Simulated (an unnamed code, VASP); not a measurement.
## Hf6Al2O15: VASP beside the unnamed code

```xyz
23
Lattice="10.4389 0.0000 0.0000 0.0000 5.0048 0.0000 0.0000 0.0000 5.0327" Properties=species:S:1:pos:R:3 pbc="T T T"
Al    0.1723    1.3387    1.2151
Al    2.4375    1.3387    3.7314
Hf    5.3917    1.3387    1.2151
Hf    7.6569    1.3387    3.7314
Hf    2.7820    3.6661    1.2151
Hf    8.0015    3.6661    1.2151
Hf    5.0472    3.6661    3.7314
Hf   10.2667    3.6661    3.7314
O     7.1396    0.3571    1.9087
O     0.6896    0.3571    4.4251
O     5.9091    0.3571    4.4251
O     3.8308    2.3028    2.4776
O     9.0503    2.3028    2.4776
O     3.9984    2.3028    4.9939
O     9.2178    2.3028    4.9939
O     1.3886    2.7020    4.9939
O     6.6081    2.7020    4.9939
O     1.2211    2.7020    2.4776
O     6.4405    2.7020    2.4776
O     4.5298    4.6477    1.9087
O     9.7493    4.6477    1.9087
O     3.2994    4.6477    4.4251
O     8.5188    4.6477    4.4251
```

Alike in both runs: task single point; functional r2SCAN; k mesh 2 × 4 × 4; occupations gaussian, width 0.1 eV; no spin polarisation.

|  | VASP | unnamed code |
| --- | --- | --- |
| version | VASP 6.6.1 | unnamed code |
| potentials or method | VASP PAW PBE potentials, release 64 (Al, Hf_pv, O) | scalar-relativistic, plane waves, PAW |
| plane-wave cutoff (eV) | 520 | 500 |
| valence electrons in the cell | 156 | 252 |

The unnamed code gave:

* gap on the k mesh at the Fermi level (eV): 1.40
* least direct gap on the mesh (eV): 1.40
* pressure (GPa): -7.3
* rms of the force components (eV/Å): 1.199

Question: Estimate VASP's values.

Answer: gap on the k mesh at the Fermi level (eV): 1.39; least direct gap on the mesh (eV): 1.39; pressure (GPa): -10.0; rms of the force components (eV/Å): 1.188.

VASP's potentials were made for PBE, not for r2SCAN. VASP's potentials hold 156 valence electrons a cell and the unnamed code's 252, so a difference there can come from the potentials and not from the codes.

Spin-orbit coupling is off throughout.

Cost of the runs:

|  | VASP | unnamed code |
| --- | --- | --- |
| wall time | not given | 57 s |
| run on | 1 core | 8 threads |
| processor | virtual AMD Turin | Arm Neoverse N1 |
| launch command | `mpirun -np 1 vasp_std > vasp.out` | `dft run input.yaml --threads 8 --pin off --max-ram 24576MiB --backend cpu --events-out ev --progress --plain --runs-dir out` |

Each time is that of a single run on a host shared with other jobs, which can slow it. A run may also have computed things that aren't shown. The unnamed code was a development build.
